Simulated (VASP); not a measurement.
# Ga16As16C (a cell with a defect) in VASP: single point with PBE

Aim: the single point of Ga16As16C (a cell with a defect) with PBE.

Program: VASP 6.6.1. These are calculated values, not measurements. Logs are shortened: lines on timing, memory, paths and dates and some standing lists are left out, and cuts for length are marked.

## Step 1: The cell of the first run

The cell holds a defect, 33 atoms: a = 9.812 Å, b = 9.812 Å, c = 9.812 Å, α = 109.47°, β = 109.47°, γ = 109.47°.

## Step 2: Single point, PBE, collinear spin

INCAR

```
PREC = Accurate ; ENCUT = 520
EDIFF = 1E-6 ; ISMEAR = 0
SIGMA = 0.01 ; LREAL = Auto
LASPH = T ; NELM = 200
ALGO = Normal ; ISIF = 2
LWAVE = F ; LCHARG = T
ISPIN = 2 ; MAGMOM = 0.01 0.01 0 0 0.01 0 0 0.01 0.01 0.02 0 0 0.01 0 0 0.01 0.01 0 0 0 0.02 -0.01 0.02 0 0.04 0 0 0 0.02 -0.01 0.02 0 0.26
LORBIT = 11 ; NUPDOWN = 1.0
GGA = PE ; LELF = T
LVHAR = T ; NELECT = 291.0
NBANDS = 172 ; GGA_COMPAT = F
```

KPOINTS

```
Automatic mesh
0
Gamma
  1 1 1
  0.25 0.25 0.25
```

POSCAR

```
Ga16As16C
1.0
   -5.6649742000      5.6649742000     -5.6649742000
    5.6649742000      5.6649742000      5.6649742000
    5.6649742000     -5.6649742000     -5.6649742000
Ga As C
16 16 1
Direct
    0.0083039292     -0.0100510078     -0.0053173606
   -0.0071156013      0.2368069925      0.7324607782
   -0.0010007949      0.4899044569      0.4909314114
    0.0022894233      0.7423463463      0.2418662550
    0.2442574011     -0.0116065526      0.7523672442
    0.2430678240      0.2453110418      0.4963390026
    0.2436607701      0.4906052143      0.2375438601
    0.2685182646      0.7281935868     -0.0125550624
    0.4862237586     -0.0079155028      0.5319062931
    0.5147960489      0.2958206157      0.2567078291
    0.4995349807      0.4858512461     -0.0103202961
    0.5016744803      0.7404987437      0.7373046435
    0.7325461103     -0.0307156852      0.2105855761
    0.7574705429      0.2441564824     -0.0022563271
    0.7580105611      0.5034995328      0.7531142489
    0.7567290628      0.7581448410      0.4947438278
    0.0004237025     -0.0019393328      0.7482351878
   -0.0215752948      0.2289869460      0.4754842730
    0.0005754065      0.4948525955      0.2451262195
    0.0226606482      0.7474223533      0.0014052967
    0.2343595204     -0.0059854271      0.5037343535
    0.2492222021      0.2453104758      0.2475418126
    0.2450148036      0.4748304218     -0.0155472973
    0.2519243304      0.7379743134      0.7382219651
    0.5001516568      0.0699400952      0.3202617683
    0.5040665396      0.2386012161     -0.0073519934
    0.5005617948      0.4930382171      0.7433333530
    0.4971100692      0.7388736776      0.4854797102
    0.7561663870     -0.0102058534     -0.0192596066
    0.7518166831      0.2484175582      0.7467650118
    0.7667044990      0.5194385877      0.5104036173
    0.7493001967      0.7366206706      0.2368365871
    0.5005080503      0.9115201275      0.1618578378
```

Potentials or basis: VASP PAW PBE potentials, release 64 (Ga_d, As, C).

Started as:

```bash
cat potpaw_PBE.64/Ga_d/POTCAR potpaw_PBE.64/As/POTCAR potpaw_PBE.64/C/POTCAR > POTCAR
mpirun -np 1 vasp_std > vasp.out
```

OUTCAR:

```text
PREC = Accurate
   ENCUT = 520
   EDIFF = 1E-6
   ISMEAR = 0
   LREAL = Auto
   LASPH = T
   NELM = 200
   ISIF = 2
   ISPIN = 2
   LORBIT = 11
   NUPDOWN = 1.0
   GGA = PE
   NELECT = 291.0

 ion  position               nearest neighbor table
   1  0.008  0.990  0.995-  17 2.42  29 2.43  20 2.45  22 2.45
   2  0.993  0.237  0.732-  17 2.42  23 2.43  18 2.45  30 2.45
   3  0.999  0.490  0.491-  19 2.43  24 2.45  18 2.45  31 2.45
   4  0.002  0.742  0.242-  19 2.43  32 2.45  20 2.45  21 2.45
   5  0.244  0.988  0.752-  17 2.41  21 2.43  24 2.44  26 2.46
   6  0.243  0.245  0.496-  22 2.46  27 2.46  21 2.46  18 2.48
[... 16 lines left out ...]
  23  0.245  0.475  0.984-   8 2.41   2 2.43   7 2.44  11 2.45
  24  0.252  0.738  0.738-   8 2.43   5 2.44  12 2.45   3 2.45
  25  0.500  0.070  0.320-  33 1.80  10 2.47   9 2.47
  26  0.504  0.239  0.993-  10 2.42  11 2.45  14 2.45   5 2.46
  27  0.501  0.493  0.743-  11 2.44  12 2.44  15 2.46   6 2.46
  28  0.497  0.739  0.485-   9 2.42  12 2.45   7 2.45  16 2.46
  29  0.756  0.990  0.981-  13 2.41   1 2.43  14 2.44  12 2.45
  30  0.752  0.248  0.747-   9 2.45   2 2.45  14 2.46  15 2.46
  31  0.767  0.519  0.510-  10 2.40  16 2.43   3 2.45  15 2.47
  32  0.749  0.737  0.237-  13 2.43  16 2.44  11 2.45   4 2.45
  33  0.501  0.912  0.162-  25 1.80  13 1.99   8 1.99

  LATTYP: Found a body centered cubic cell.
 ALAT       =    11.3299484000

  Lattice vectors:

 A1 = (  -5.6649742000,   5.6649742000,  -5.6649742000)
 A2 = (   5.6649742000,   5.6649742000,   5.6649742000)
 A3 = (   5.6649742000,  -5.6649742000,  -5.6649742000)

Analysis of symmetry for initial positions (statically):
=====================================================================
 Subroutine PRICEL returns:
 Original cell was already a primitive cell.

 Routine SETGRP: Setting up the symmetry group for a
 body centered cubic supercell.

 Subroutine GETGRP returns: Found  1 space group operations
 (whereof  1 operations were pure point group operations)
 out of a pool of 48 trial point group operations.

The static configuration has the point symmetry C_1 .

Analysis of symmetry for dynamics (positions and initial velocities):
=====================================================================
 Subroutine PRICEL returns:
 Original cell was already a primitive cell.

 Routine SETGRP: Setting up the symmetry group for a
 body centered cubic supercell.

 Subroutine GETGRP returns: Found  1 space group operations
 (whereof  1 operations were pure point group operations)
 out of a pool of 48 trial point group operations.

The dynamic configuration has the point symmetry C_1 .

Analysis of structural, dynamic, and magnetic symmetry:
=====================================================================
 Subroutine PRICEL returns:
 Original cell was already a primitive cell.

 Routine SETGRP: Setting up the symmetry group for a
 body centered cubic supercell.

 Subroutine GETGRP returns: Found  1 space group operations
 (whereof  1 operations were pure point group operations)
 out of a pool of 48 trial point group operations.

The overall configuration has the point symmetry C_1 .

 Subroutine INISYM returns: Found  1 space group operations
 (whereof  1 operations are pure point group operations),
 and found     1 'primitive' translations

----------------------------------------------------------------------------------------

                                     Primitive cell

  volume of cell :     727.1999

  direct lattice vectors                    reciprocal lattice vectors
    -5.664974200  5.664974200 -5.664974200     0.000000000  0.088261655 -0.088261655
     5.664974200  5.664974200  5.664974200     0.088261655  0.088261655  0.000000000
     5.664974200 -5.664974200 -5.664974200     0.088261655  0.000000000 -0.088261655

  length of vectors
     9.812023138  9.812023138  9.812023138     0.124820830  0.124820830  0.124820830

  position of ions in fractional coordinates (direct lattice)
     0.008303929  0.989948992  0.994682639
     0.992884399  0.236806993  0.732460778
     0.998999205  0.489904457  0.490931411
     0.002289423  0.742346346  0.241866255
     0.244257401  0.988393447  0.752367244
     0.243067824  0.245311042  0.496339003
[... 25 lines left out ...]
     0.749300197  0.736620671  0.236836587
     0.500508050  0.911520127  0.161857838

  ion indices of the primitive-cell ions
   primitive index   ion index
                 1           1
                 2           2
                 3           3
                 4           4
                 5           5
                 6           6
[... 25 lines left out ...]
                32          32
                33          33

----------------------------------------------------------------------------------------

 KPOINTS: Automatic mesh

Automatic generation of k-mesh.
 Grid dimensions read from file:
 generate k-points for:    1    1    1

 Generating k-lattice:

  Cartesian coordinates                     Fractional coordinates (reciprocal lattice)
     0.000000000  0.088261655 -0.088261655     1.000000000  0.000000000  0.000000000
     0.088261655  0.088261655  0.000000000     0.000000000  1.000000000  0.000000000
     0.088261655  0.000000000 -0.088261655     0.000000000  0.000000000  1.000000000

  Length of vectors
     0.124820830  0.124820830  0.124820830

  Shift w.r.t. Gamma in fractional coordinates (k-lattice)
     0.250000000  0.250000000  0.250000000

 Subroutine IBZKPT returns following result:
 ===========================================

 Found      1 irreducible k-points:

 Following reciprocal coordinates:
            Coordinates               Weight
  0.250000  0.250000  0.250000      2.000000
   k-points           NKPTS =      1   k-points in BZ     NKDIM =      1   number of bands    NBANDS=    172
   number of dos      NEDOS =    301   number of ions     NIONS =     33
   total plane-waves  NPLWV = 512000
   dimension x,y,z NGX =    80 NGY =   80 NGZ =   80
   dimension x,y,z NGXF=   160 NGYF=  160 NGZF=  160
   ions per type =              16  16   1
   NGX,Y,Z   is equivalent  to a cutoff of  13.55, 13.55, 13.55 a.u.
   NGXF,Y,Z  is equivalent  to a cutoff of  27.11, 27.11, 27.11 a.u.
 SYSTEM =  unknown system
   PREC   = accura    normal or accurate (medium, high low for compatibility)
   ISTART =      0    job   : 0-new  1-cont  2-samecut
   ICHARG =      2    charge: 1-file 2-atom 10-const
   ISPIN  =      2    spin polarized calculation?
   LNONCOLLINEAR =      F non collinear calculations
   LSORBIT =      F    spin-orbit coupling
   LASPH  =      T    aspherical Exc in radial PAW
   ENCUT  =  520.0 eV  38.22 Ry    6.18 a.u.  18.24 18.24 18.24*2*pi/ulx,y,z
   NELM   =    200;   NELMIN=  2; NELMDL= -5     # of ELM steps
   EDIFF  = 0.1E-05   stopping-criterion for ELM
   LREAL  =      T    real-space projection
   EDIFFG = 0.1E-04   stopping-criterion for IOM
   NSW    =      0    number of steps for IOM
   IBRION =     -1    ionic relax: 0-MD 1-quasi-New 2-CG
   NFREE  =      0    steps in history (QN), initial steepest desc. (CG)
   ISIF   =      2    stress and relaxation
   ISYM   =      2    0-nonsym 1-usesym 2-fastsym
   POTIM  = 0.5000    time-step for ionic-motion
   TEBEG  =    0.0;   TEEND  =   0.0 temperature during run
   PSTRESS=    0.0 pullay stress
   NELECT =     291.0000    total number of electrons
   NUPDOWN=       1.0000    fix difference up-down
   EMIN   =  10.00;   EMAX   =-10.00  energy-range for DOS
   EFERMI =   0.00;   METHOD = LEGACY
   ISMEAR =     0;   SIGMA  =   0.01  broadening in eV -4-tet -1-fermi 0-gaus
   EFERMI_NEDOS =   21; number of points for ismear=-14 and -15
   IALGO  =     38    algorithm
   IMIX   =      4    mixing-type and parameters
     AMIX     =   0.40;   BMIX     =  1.00
     AMIX_MAG =   1.60;   BMIX_MAG =  1.00
  volume/ion in A,a.u.               =      22.04       148.71
  Fermi-wavevector in a.u.,A,eV,Ry     =   1.206390  2.279747 19.801619  1.455378
  Thomas-Fermi vector in A             =   2.342059
   LORBIT       =     11    0 simple, 1 ext, 2 COOP (PROOUT), +10 PAW based schemes
   GGA     = PE    functional components
   LHFCALC =     F    Hartree Fock is set to
   AEXX    =    0.0000 exact exchange contribution
   IVDW    =     0    specifies the selected vdW correction
   LEPSILON=     F    determine dielectric tensor
   LRPA    =     F    only Hartree local field effects (RPA)
 spin polarized calculation
 Gauss-broadening in eV      SIGMA  =   0.01
  energy-cutoff  :      520.00
  volume of cell :      727.20
 maximum number of plane-waves:     19608
 NGX is ok and might be reduce to    72
   NGX = 37   NGY = 37   NGZ = 37

 number of electron     291.0000006 magnetization       0.9999956

 Free energy of the ion-electron system (eV)
  ---------------------------------------------------
  ext. energy  EPLUGINS =         0.00000000
  ---------------------------------------------------
  free energy    TOTEN  =      -138.33020835 eV

  energy without entropy =     -138.33020835  energy(sigma->0) =     -138.33020835

 E-fermi :   3.4692     XC(G=0):  -9.5860

 val. band max:        3.7635615090   @ k =   0.2500   0.2500   0.2500
 cond. band min:       4.0946504430   @ k =   0.2500   0.2500   0.2500
 fundamental gap:      0.3310889340
 Fermi energy:         3.8418853836

 spin component 1

 k-point     1 :       0.2500    0.2500    0.2500
  band No.  band energies     occupation
      1     -11.1832      1.00000
      2     -11.1035      1.00000
      3     -11.0457      1.00000
      4     -11.0428      1.00000
      5     -11.0411      1.00000
      6     -11.0375      1.00000
[... 149 lines left out ...]
    156       6.1079      0.00000
    157       6.1424      0.00000
 Fermi energy:         3.4691930108

 spin component 2

 k-point     1 :       0.2500    0.2500    0.2500
  band No.  band energies     occupation
      1     -11.1535      1.00000
      2     -11.0936      1.00000
      3     -11.0407      1.00000
      4     -11.0376      1.00000
      5     -11.0362      1.00000
      6     -11.0331      1.00000
[... 149 lines left out ...]
    156       6.1170      0.00000
    157       6.1551      0.00000
 [bands above 157 left out]

------------------------ aborting loop because EDIFF is reached ----------------------------------------

  FORCE on cell =-STRESS in cart. coord.  units (eV):
  Direction    XX          YY          ZZ          XY          YZ          ZX
  --------------------------------------------------------------------------------------
  -------------------------------------------------------------------------------------
  Total       16.6376623     12.3667400      7.8760102     -0.0040686      3.4825237      0.0061920
  in kB       36.6563388     27.2465810     17.3525400     -0.0089641      7.6727466      0.0136424
  external PRESSURE =      27.0851533 kB  Pullay stress =       0.0000000 kB

 VOLUME and BASIS-vectors are now :
 -----------------------------------------------------------------------------
  energy-cutoff  :      520.00
  volume of cell :      727.20
      direct lattice vectors                 reciprocal lattice vectors
    -5.664974200  5.664974200 -5.664974200     0.000000000  0.088261655 -0.088261655
     5.664974200  5.664974200  5.664974200     0.088261655  0.088261655  0.000000000
     5.664974200 -5.664974200 -5.664974200     0.088261655  0.000000000 -0.088261655

 POSITION                                       TOTAL-FORCE (eV/Angst)
 -----------------------------------------------------------------------------------
     11.19585      0.02023     -0.07386         0.002190      0.000047     -0.002737
     -0.13379      2.81680     -8.43253        -0.001807     -0.003450      0.005806
     -0.10289      5.65349     -5.66512         0.006926     -0.003962      0.001510
      5.56257      2.84818      2.82224         0.001484     -0.000354      0.001229
      8.47765      2.72079     -0.04663        -0.001416      0.002665      0.004215
      2.82446     -0.04509     -2.79904        -0.001114     -0.002163     -0.005118
[... 25 lines left out ...]
      1.26984      7.07603     -1.41350         0.007299      0.003005     -0.006906
      3.24529      7.08218      1.41145        -0.181033      0.000276      0.000699
 -----------------------------------------------------------------------------------
    total drift:                               -0.007776      0.011594      0.001161

  FREE ENERGIE OF THE ION-ELECTRON SYSTEM (eV)
  ---------------------------------------------------
  free  energy   TOTEN  =      -138.3302083490 eV

  energy  without entropy=     -138.3302083490  energy(sigma->0) =     -138.33020835

 total charge

# of ion       s       p       d       tot
------------------------------------------
    1        0.867   0.810   9.998  11.675
    2        0.867   0.810   9.998  11.675
    3        0.865   0.805   9.996  11.666
    4        0.865   0.805   9.996  11.666
    5        0.869   0.813   9.999  11.681
    6        0.865   0.775   9.991  11.631
[... 25 lines left out ...]
   32        1.199   1.611   0.031   2.840
   33        0.893   1.462   0.000   2.354
--------------------------------------------------
tot         34.047  39.989 160.528 234.564

 magnetization (x)

# of ion       s       p       d       tot
------------------------------------------
    1        0.004   0.004   0.000   0.009
    2        0.004   0.004   0.000   0.009
    3       -0.000   0.000  -0.000  -0.000
    4       -0.000   0.000  -0.000  -0.000
    5        0.005   0.005   0.001   0.010
    6        0.000   0.001  -0.000   0.001
[... 25 lines left out ...]
   32        0.001  -0.000   0.000   0.000
   33        0.014   0.217   0.000   0.230
--------------------------------------------------
tot          0.074   0.415   0.037   0.526
```

Run time: 29 min. Hardware: 1 thread of Intel Xeon 8259CL, shared host; peak memory 1.4 GiB.

Results:

| Item | Value |
| --- | --- |
| Free energy | -138.3302 eV |
| Largest force | 0.181 eV/Å |
| Net moment | 1.00 μB per cell |
| Site moments | Ga +0.01, -0.00, +0.00, +0.02 (each value once); As +0.01, +0.00, -0.00, +0.02, -0.01, +0.12 (each value once); C +0.23 μB |
| Valence electrons inside the program's atomic spheres | Ga 11.68, 11.67, 11.63, 11.71, 11.69 (each value once); As 2.87, 2.81, 2.85, 2.83, 2.84, 2.86 (each value once); C 2.35 |

Forces in eV/Å, atoms in the order of the input:
```
Ga   0.002  0.000 -0.003
Ga  -0.002 -0.003  0.006
Ga   0.007 -0.004  0.002
Ga   0.001  0.000  0.001
Ga  -0.001  0.003  0.004
Ga  -0.001 -0.002 -0.005
Ga   0.003  0.000  0.001
Ga   0.013  0.002 -0.017
Ga   0.004 -0.004 -0.006
Ga   0.003  0.002  0.009
Ga   0.001  0.004 -0.003
Ga  -0.001 -0.003  0.003
Ga   0.008 -0.005  0.020
Ga   0.002  0.001 -0.002
Ga  -0.006  0.004  0.004
Ga  -0.001 -0.004 -0.007
As  -0.016 -0.002 -0.005
As   0.001  0.008 -0.006
As   0.001  0.000  0.005
As  -0.006 -0.006 -0.001
As   0.000 -0.009  0.007
As  -0.012  0.003 -0.002
As   0.000 -0.003  0.008
As  -0.003  0.002  0.002
As   0.170  0.004  0.000
As   0.001 -0.005 -0.008
As   0.001 -0.004  0.003
As  -0.003  0.004  0.015
As  -0.001 -0.001 -0.005
As  -0.001  0.004  0.000
As   0.010  0.014 -0.013
As   0.007  0.003 -0.007
C   -0.181  0.000  0.001
```

Caveat: the k points lie up to 0.78 Å⁻¹ apart; the cell carries a net charge on a neutralising background, which shifts energy and pressure; the cell is charged against a uniform background, so pressure and absolute levels hang on convention; the total moment is fixed, so each spin has its own Fermi level and the state may be an excited one.
